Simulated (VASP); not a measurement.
# Nb (Im-3m) in VASP: further runs

Runs on Nb. Level: PBE. Tasks: single point.

All numbers are computed with VASP 6.6.1; they aren't measurements. Logs are shortened: lines on timing, memory, paths and dates and some standing lists are left out, and cuts for length are marked.

## (1) The cell of the first run

The structure is cubic, space group Im-3m (No. 229). The conventional cell has a = 3.310 Å, b = 3.310 Å, c = 3.310 Å, α = 90.00°, β = 90.00°, γ = 90.00°. Within 3.8 Å of Nb (site symmetry m-3m) lie 14 Nb at 2.87 to 3.31 Å.

## (2) Single point, PBE

INCAR reads:

```
ALGO = Normal
EDIFF = 1E-7
ENCUT = 520
GGA = PE
ISIF = 2
ISMEAR = -1
LASPH = T
LCHARG = T
LELF = T
LREAL = F
LVHAR = T
LWAVE = F
NBANDS = 12
NELM = 60
PREC = Accurate
SIGMA = 0.08
```

KPOINTS reads:

```
k-points
0
Gamma
  16 16 16
```

POSCAR reads:

```
Nb
1.0
   -1.6549121191      1.6549121191      1.6549121191
    1.6549121191     -1.6549121191      1.6549121191
    1.6549121191      1.6549121191     -1.6549121191
Nb
1
Direct
    0.0000000000      0.0000000000      0.0000000000
```

Potentials or basis: VASP PAW PBE potentials, release 64 (Nb_sv).

On the command line:

```sh
cat potpaw_PBE.64/Nb_sv/POTCAR > POTCAR
mpirun -np 1 vasp_std > vasp.out
```

OUTCAR:

```text
EDIFF = 1E-7
   ENCUT = 520
   GGA = PE
   ISIF = 2
   ISMEAR = -1
   LASPH = T
   LREAL = F
   NELM = 60
   PREC = Accurate

 ion  position               nearest neighbor table
   1  0.000  0.000  0.000-

  LATTYP: Found a body centered cubic cell.
 ALAT       =     3.3098242382

  Lattice vectors:

 A1 = (  -1.6549121191,   1.6549121191,   1.6549121191)
 A2 = (   1.6549121191,  -1.6549121191,   1.6549121191)
 A3 = (   1.6549121191,   1.6549121191,  -1.6549121191)

Analysis of symmetry for initial positions (statically):
=====================================================================
 Subroutine PRICEL returns:
 Original cell was already a primitive cell.

 Routine SETGRP: Setting up the symmetry group for a
 body centered cubic supercell.

 Subroutine GETGRP returns: Found 48 space group operations
 (whereof 48 operations were pure point group operations)
 out of a pool of 48 trial point group operations.

The static configuration has the point symmetry O_h .

Analysis of symmetry for dynamics (positions and initial velocities):
=====================================================================
 Subroutine PRICEL returns:
 Original cell was already a primitive cell.

 Routine SETGRP: Setting up the symmetry group for a
 body centered cubic supercell.

 Subroutine GETGRP returns: Found 48 space group operations
 (whereof 48 operations were pure point group operations)
 out of a pool of 48 trial point group operations.

The dynamic configuration has the point symmetry O_h .

 Subroutine INISYM returns: Found 48 space group operations
 (whereof 48 operations are pure point group operations),
 and found     1 'primitive' translations

----------------------------------------------------------------------------------------

                                     Primitive cell

  volume of cell :      18.1295

  direct lattice vectors                    reciprocal lattice vectors
    -1.654912119  1.654912119  1.654912119     0.000000000  0.302130847  0.302130847
     1.654912119 -1.654912119  1.654912119     0.302130847  0.000000000  0.302130847
     1.654912119  1.654912119 -1.654912119     0.302130847  0.302130847  0.000000000

  length of vectors
     2.866391872  2.866391872  2.866391872     0.427277541  0.427277541  0.427277541

  position of ions in fractional coordinates (direct lattice)
     0.000000000  0.000000000  0.000000000

  ion indices of the primitive-cell ions
   primitive index   ion index
                 1           1

----------------------------------------------------------------------------------------

 KPOINTS: k-points

Automatic generation of k-mesh.
 Grid dimensions read from file:
 generate k-points for:   16   16   16

 Generating k-lattice:

  Cartesian coordinates                     Fractional coordinates (reciprocal lattice)
     0.000000000  0.018883178  0.018883178     0.062500000  0.000000000  0.000000000
     0.018883178  0.000000000  0.018883178     0.000000000  0.062500000  0.000000000
     0.018883178  0.018883178  0.000000000     0.000000000  0.000000000  0.062500000

  Length of vectors
     0.026704846  0.026704846  0.026704846

  Shift w.r.t. Gamma in fractional coordinates (k-lattice)
     0.000000000  0.000000000  0.000000000

 Subroutine IBZKPT returns following result:
 ===========================================

 Found    145 irreducible k-points:

 Following reciprocal coordinates:
            Coordinates               Weight
  0.000000  0.000000  0.000000      1.000000
  0.062500  0.000000  0.000000     12.000000
  0.125000  0.000000  0.000000     12.000000
  0.187500  0.000000  0.000000     12.000000
  0.250000  0.000000  0.000000     12.000000
  0.312500  0.000000  0.000000     12.000000
[... 16 lines left out ...]
  0.187500  0.187500  0.000000     24.000000
  0.250000  0.187500  0.000000     48.000000
 [... further k-points ...]
   k-points           NKPTS =    145   k-points in BZ     NKDIM =    145   number of bands    NBANDS=     12
   number of dos      NEDOS =    301   number of ions     NIONS =      1
   total plane-waves  NPLWV =  13824
   dimension x,y,z NGX =    24 NGY =   24 NGZ =   24
   dimension x,y,z NGXF=    48 NGYF=   48 NGZF=   48
   ions per type =               1
   NGX,Y,Z   is equivalent  to a cutoff of  13.92, 13.92, 13.92 a.u.
   NGXF,Y,Z  is equivalent  to a cutoff of  27.84, 27.84, 27.84 a.u.
 SYSTEM =  unknown system
   PREC   = accura    normal or accurate (medium, high low for compatibility)
   ISTART =      0    job   : 0-new  1-cont  2-samecut
   ICHARG =      2    charge: 1-file 2-atom 10-const
   ISPIN  =      1    spin polarized calculation?
   LNONCOLLINEAR =      F non collinear calculations
   LSORBIT =      F    spin-orbit coupling
   LASPH  =      T    aspherical Exc in radial PAW
   ENCUT  =  520.0 eV  38.22 Ry    6.18 a.u.   5.33  5.33  5.33*2*pi/ulx,y,z
   NELM   =     60;   NELMIN=  2; NELMDL= -5     # of ELM steps
   EDIFF  = 0.1E-06   stopping-criterion for ELM
   LREAL  =      F    real-space projection
   EDIFFG = 0.1E-05   stopping-criterion for IOM
   NSW    =      0    number of steps for IOM
   IBRION =     -1    ionic relax: 0-MD 1-quasi-New 2-CG
   NFREE  =      0    steps in history (QN), initial steepest desc. (CG)
   ISIF   =      2    stress and relaxation
   ISYM   =      2    0-nonsym 1-usesym 2-fastsym
   POTIM  = 0.5000    time-step for ionic-motion
   TEBEG  =    0.0;   TEEND  =   0.0 temperature during run
   PSTRESS=    0.0 pullay stress
   NELECT =      13.0000    total number of electrons
   NUPDOWN=      -1.0000    fix difference up-down
   EMIN   =  10.00;   EMAX   =-10.00  energy-range for DOS
   EFERMI =   0.00;   METHOD = LEGACY
   ISMEAR =    -1;   SIGMA  =   0.08  broadening in eV -4-tet -1-fermi 0-gaus
   EFERMI_NEDOS =   21; number of points for ismear=-14 and -15
   IALGO  =     38    algorithm
   IMIX   =      4    mixing-type and parameters
     AMIX     =   0.40;   BMIX     =  1.00
     AMIX_MAG =   1.60;   BMIX_MAG =  1.00
  volume/ion in A,a.u.               =      18.13       122.34
  Fermi-wavevector in a.u.,A,eV,Ry     =   1.465304  2.769023 29.213277  2.147115
  Thomas-Fermi vector in A             =   2.581177
   LORBIT       =      0    0 simple, 1 ext, 2 COOP (PROOUT), +10 PAW based schemes
   GGA     = PE    functional components
[... 5 lines left out ...]
 non-spin polarized calculation
  energy-cutoff  :      520.00
  volume of cell :       18.13
 maximum number of plane-waves:       496
 NGX is ok and might be reduce to    24
   NGX = 11   NGY = 11   NGZ = 11

 number of electron      13.0000000 magnetization

 Free energy of the ion-electron system (eV)
  ---------------------------------------------------
  ext. energy  EPLUGINS =         0.00000000
  ---------------------------------------------------
  free energy    TOTEN  =       -10.23285012 eV

  energy without entropy =      -10.20186500  energy(sigma->0) =      -10.21735756

 E-fermi :  11.1024     XC(G=0): -12.4657

 val. band max:       11.0935771581   @ k =   0.1250   0.0000   0.0000
 cond. band min:      11.1054208399   @ k =  -0.1250   0.1875   0.0625
 fundamental gap:      0.0118436818
 Fermi energy:        11.1023734076

 k-point     1 :       0.0000    0.0000    0.0000
  band No.  band energies     occupation
      1     -43.2823      2.00000
      2     -18.5936      2.00000
      3     -18.5936      2.00000
      4     -18.5936      2.00000
      5       5.1548      2.00000
      6      11.4601      0.02261
      7      11.4601      0.02261
      8      11.4601      0.02261
      9      14.3479      0.00000
     10      14.3479      0.00000
     11      25.2901      0.00000
     12      25.2901      0.00000

 k-point     2 :       0.0625    0.0000    0.0000
  band No.  band energies     occupation
      1     -43.2734      2.00000
      2     -18.6482      2.00000
      3     -18.6102      2.00000
      4     -18.5941      2.00000
      5       5.3152      2.00000
      6      11.3612      0.07575
      7      11.4365      0.03023
      8      11.6130      0.00338
      9      14.1957      0.00000
     10      14.3480      0.00000
     11      25.4216      0.00000
     12      25.5676      0.00000

 k-point     3 :       0.1250    0.0000    0.0000
  band No.  band energies     occupation
      1     -43.2479      2.00000
      2     -18.8017      2.00000
      3     -18.6571      2.00000
      4     -18.5953      2.00000
      5       5.7697      2.00000
      6      11.0936      1.05492
      7      11.3324      0.10671
      8      12.0648      0.00001
      9      13.8995      0.00000
     10      14.3588      0.00000
     11      25.7224      0.00000
     12      26.3674      0.00000
[... 286 lines left out ...]
 k-point    23 :       0.1875    0.1875    0.0000
  band No.  band energies     occupation
      1     -43.1075      2.00000
      2     -19.5043      2.00000
      3     -18.9132      2.00000
      4     -18.6911      2.00000
      5       8.0714      2.00000
      6      10.0415      2.00000
      7      10.4386      1.99950
      8      13.5581      0.00000
      9      14.9915      0.00000
     10      15.6409      0.00000
     11      25.0929      0.00000
     12      26.4491      0.00000

 k-point    24 :       0.2500    0.1875    0.0000
  band No.  band energies     occupation
      1     -43.0712      2.00000
      2     -19.6370      2.00000
      3     -19.0240      2.00000
      4     -18.7089      2.00000
      5       8.3769      2.00000
      6       9.8175      2.00000
      7      10.6610      1.99200
      8      13.7810      0.00000
      9      15.1067      0.00000
     10      16.9610      0.00000
     11      24.0658      0.00000
     12      25.6721      0.00000

 [... further k-points ...]

------------------------ aborting loop because EDIFF is reached ----------------------------------------

  FORCE on cell =-STRESS in cart. coord.  units (eV):
  Direction    XX          YY          ZZ          XY          YZ          ZX
  --------------------------------------------------------------------------------------
  -------------------------------------------------------------------------------------
  Total       -0.0368725     -0.0368725     -0.0368725      0.0000000     -0.0000000      0.0000000
  in kB       -3.2585793     -3.2585793     -3.2585793      0.0000000     -0.0000000      0.0000000
  external PRESSURE =      -3.2585793 kB  Pullay stress =       0.0000000 kB

 VOLUME and BASIS-vectors are now :
 -----------------------------------------------------------------------------
  energy-cutoff  :      520.00
  volume of cell :       18.13
      direct lattice vectors                 reciprocal lattice vectors
    -1.654912119  1.654912119  1.654912119     0.000000000  0.302130847  0.302130847
     1.654912119 -1.654912119  1.654912119     0.302130847  0.000000000  0.302130847
     1.654912119  1.654912119 -1.654912119     0.302130847  0.302130847  0.000000000

 POSITION                                       TOTAL-FORCE (eV/Angst)
 -----------------------------------------------------------------------------------
      0.00000      0.00000      0.00000         0.000000      0.000000     -0.000000
 -----------------------------------------------------------------------------------
    total drift:                               -0.000000      0.000000     -0.000000

  FREE ENERGIE OF THE ION-ELECTRON SYSTEM (eV)
  ---------------------------------------------------
  free  energy   TOTEN  =       -10.2328501207 eV

  energy  without entropy=      -10.2018649987  energy(sigma->0) =      -10.21735756
```

It took 12 s on 1 thread of Intel Xeon 6975P-C (Granite Rapids), shared host; peak memory 0.15 GiB.

Results:

* Free energy: -10.2329 eV
* Pressure: -0.3 GPa

## (3) Single point, PBE (volume scaled by 1.02)

INCAR reads:

```
SYSTEM = Nb
  PREC = Accurate
  ENCUT = 520
  EDIFF = 1E-7
  ISMEAR = -1
  SIGMA = 0.08
  LREAL = .False.
  LASPH = .True.
  NELM = 80
  ALGO = Normal
  ISIF = 2
  LWAVE = .False.
  LCHARG = .True.
  GGA = PE
  LELF = .True.
  LVHAR = .True.
  NBANDS = 12
```

KPOINTS reads:

```
regular mesh
0
Gamma
  16 16 16
  0 0 0
```

POSCAR reads:

```
Nb
1.0
   -1.6658721214      1.6658721214      1.6658721214
    1.6658721214     -1.6658721214      1.6658721214
    1.6658721214      1.6658721214     -1.6658721214
Nb
1
Direct
    0.0000000000      0.0000000000      0.0000000000
```

Potentials or basis: VASP PAW PBE potentials, release 64 (Nb_sv).

On the command line:

```sh
cat potpaw_PBE.64/Nb_sv/POTCAR > POTCAR
mpirun -np 1 vasp_std > vasp.out
```

Wall time 12 s (1 thread of Intel Xeon 6975P-C (Granite Rapids), shared host); peak memory 0.16 GiB.

The run converged. Its results:

```yaml
Free_energy: -10.2287 eV
Pressure: -3.5 GPa
```

Levels at points of the mesh, in eV from the Fermi level:
```csv
k point,band 4,band 5,band 6,band 7,band 8,band 9
"(0.00, 0.00, 0.00)",-29.76,-5.91,0.36,0.36,0.36,3.18
"(0.50, 0.00, 0.00)",-29.78,-3.63,-1.59,2.14,3.20,3.86
"(0.50, 0.50, 0.50)",-30.62,-3.58,-3.58,5.41,5.41,5.41
```

## (4) Single point, PBE (volume scaled by 1.04)

INCAR reads:

```
SYSTEM = Nb
PREC     = Accurate       ! precision mode
ENCUT    = 520            ! plane-wave cutoff, eV
EDIFF    = 1E-7           ! SCF threshold, eV
ISMEAR   = -1             ! smearing method
SIGMA    = 0.08           ! smearing width, eV
LREAL    = .FALSE.        ! projectors in reciprocal space
LASPH    = .TRUE.         ! aspherical terms in the spheres
NELM     = 80             ! most SCF steps
ALGO     = Normal         ! electronic algorithm
ISIF     = 2              ! what is computed and relaxed
LWAVE    = .FALSE.        ! write WAVECAR
LCHARG   = .FALSE.        ! write CHGCAR
GGA      = PE             ! functional
NBANDS   = 12             ! bands
```

KPOINTS reads:

```
regular mesh
0
G
  16 16 16
  0 0 0
```

POSCAR reads:

```
Nb
1.0
   -1.6766897759      1.6766897759      1.6766897759
    1.6766897759     -1.6766897759      1.6766897759
    1.6766897759      1.6766897759     -1.6766897759
Nb
1
Direct
    0.0000000000      0.0000000000      0.0000000000
```

Potentials or basis: VASP PAW PBE potentials, release 64 (Nb_sv).

On the command line:

```sh
cat potpaw_PBE.64/Nb_sv/POTCAR > POTCAR
mpirun -np 1 vasp_std > vasp.out
```

OUTCAR:

```text
SYSTEM = Nb
   PREC = Accurate
   ENCUT = 520
   EDIFF = 1E-7
   ISMEAR = -1
   LREAL = .FALSE.
   LASPH = .TRUE.
   NELM = 80
   ISIF = 2
   GGA = PE

 ion  position               nearest neighbor table
   1  0.000  0.000  0.000-

  LATTYP: Found a body centered cubic cell.
 ALAT       =     3.3533795518

  Lattice vectors:

 A1 = (  -1.6766897759,   1.6766897759,   1.6766897759)
 A2 = (   1.6766897759,  -1.6766897759,   1.6766897759)
 A3 = (   1.6766897759,   1.6766897759,  -1.6766897759)

Analysis of symmetry for initial positions (statically):
=====================================================================
 Subroutine PRICEL returns:
 Original cell was already a primitive cell.

 Routine SETGRP: Setting up the symmetry group for a
 body centered cubic supercell.

 Subroutine GETGRP returns: Found 48 space group operations
 (whereof 48 operations were pure point group operations)
 out of a pool of 48 trial point group operations.

The static configuration has the point symmetry O_h .

Analysis of symmetry for dynamics (positions and initial velocities):
=====================================================================
 Subroutine PRICEL returns:
 Original cell was already a primitive cell.

 Routine SETGRP: Setting up the symmetry group for a
 body centered cubic supercell.

 Subroutine GETGRP returns: Found 48 space group operations
 (whereof 48 operations were pure point group operations)
 out of a pool of 48 trial point group operations.

The dynamic configuration has the point symmetry O_h .

 Subroutine INISYM returns: Found 48 space group operations
 (whereof 48 operations are pure point group operations),
 and found     1 'primitive' translations

----------------------------------------------------------------------------------------

[... 110 lines left out ...]
     AMIX_MAG =   1.60;   BMIX_MAG =  1.00
  volume/ion in A,a.u.               =      18.85       127.24
  Fermi-wavevector in a.u.,A,eV,Ry     =   1.446272  2.733057 28.459333  2.091702
  Thomas-Fermi vector in A             =   2.564359
   LORBIT       =      0    0 simple, 1 ext, 2 COOP (PROOUT), +10 PAW based schemes
   GGA     = PE    functional components
[... 5 lines left out ...]
 non-spin polarized calculation
  energy-cutoff  :      520.00
  volume of cell :       18.85
 maximum number of plane-waves:       532
 NGX is ok and might be reduce to    24
   NGX = 11   NGY = 11   NGZ = 11

 number of electron      12.9999999 magnetization

 Free energy of the ion-electron system (eV)
  ---------------------------------------------------
  ext. energy  EPLUGINS =         0.00000000
  ---------------------------------------------------
  free energy    TOTEN  =       -10.21751868 eV

  energy without entropy =      -10.18456191  energy(sigma->0) =      -10.20104030

 E-fermi :  10.5685     XC(G=0): -12.2648

 val. band max:       10.5640260512   @ k =  -0.2500   0.3125   0.1250
 cond. band min:      10.5872802425   @ k =   0.1250   0.0000   0.0000
 fundamental gap:      0.0232541912
 Fermi energy:        10.5685112010

 k-point     1 :       0.0000    0.0000    0.0000
  band No.  band energies     occupation
      1     -43.8736      2.00000
      2     -19.2621      2.00000
      3     -19.2621      2.00000
      4     -19.2621      2.00000
      5       4.6971      2.00000
      6      10.9325      0.02091
      7      10.9325      0.02091
      8      10.9325      0.02091
      9      13.6927      0.00000
     10      13.6927      0.00000
     11      24.6422      0.00000
     12      24.6422      0.00000
[... 331 lines left out ...]
 k-point    24 :       0.2500    0.1875   -0.0000
  band No.  band energies     occupation
      1     -43.6936      2.00000
      2     -20.1835      2.00000
      3     -19.6421      2.00000
      4     -19.3632      2.00000
      5       7.9065      2.00000
      6       9.3626      2.00000
      7      10.1171      1.99294
      8      13.1518      0.00000
      9      14.3901      0.00000
     10      16.1451      0.00000
     11      23.1263      0.00000
     12      24.6945      0.00000

 [... further k-points ...]

------------------------ aborting loop because EDIFF is reached ----------------------------------------

  FORCE on cell =-STRESS in cart. coord.  units (eV):
  Direction    XX          YY          ZZ          XY          YZ          ZX
  --------------------------------------------------------------------------------------
  -------------------------------------------------------------------------------------
  Total       -0.7617907     -0.7617907     -0.7617907     -0.0000000     -0.0000000      0.0000000
  in kB      -64.7333527    -64.7333527    -64.7333527     -0.0000000     -0.0000000      0.0000000
  external PRESSURE =     -64.7333527 kB  Pullay stress =       0.0000000 kB

 VOLUME and BASIS-vectors are now :
 -----------------------------------------------------------------------------
  energy-cutoff  :      520.00
  volume of cell :       18.85
      direct lattice vectors                 reciprocal lattice vectors
    -1.676689776  1.676689776  1.676689776     0.000000000  0.298206625  0.298206625
     1.676689776 -1.676689776  1.676689776     0.298206625  0.000000000  0.298206625
     1.676689776  1.676689776 -1.676689776     0.298206625  0.298206625  0.000000000

 POSITION                                       TOTAL-FORCE (eV/Angst)
 -----------------------------------------------------------------------------------
      0.00000      0.00000      0.00000        -0.000000      0.000000     -0.000000
 -----------------------------------------------------------------------------------
    total drift:                                0.000000      0.000000     -0.000000

  FREE ENERGIE OF THE ION-ELECTRON SYSTEM (eV)
  ---------------------------------------------------
  free  energy   TOTEN  =       -10.2175186847 eV

  energy  without entropy=      -10.1845619073  energy(sigma->0) =      -10.20104030
```

Wall time 11 s (1 thread of Intel Xeon 6975P-C (Granite Rapids), shared host); peak memory 0.15 GiB.

What came out:

```yaml
Free_energy: -10.2175 eV
Pressure: -6.5 GPa
```

## (5) Overview

```csv
cell,gap on the mesh (eV),pressure (GPa)
"a = 2.866 Å, angles 109.5°, 1 atom",none,-0.3
"a = 2.885 Å, angles 109.5°, 1 atom",none,-3.5
"a = 2.904 Å, angles 109.5°, 1 atom",none,-6.5
```

Alike in all rows: task single point; level PBE; potentials or basis VASP PAW PBE potentials, release 64 (Nb_sv); no spin polarisation; k mesh 16 × 16 × 16; cutoff (eV) 520; smearing fermi-dirac 0.08 eV.

Total energies depend on the potentials used, so only differences within one code and one set of settings carry meaning.
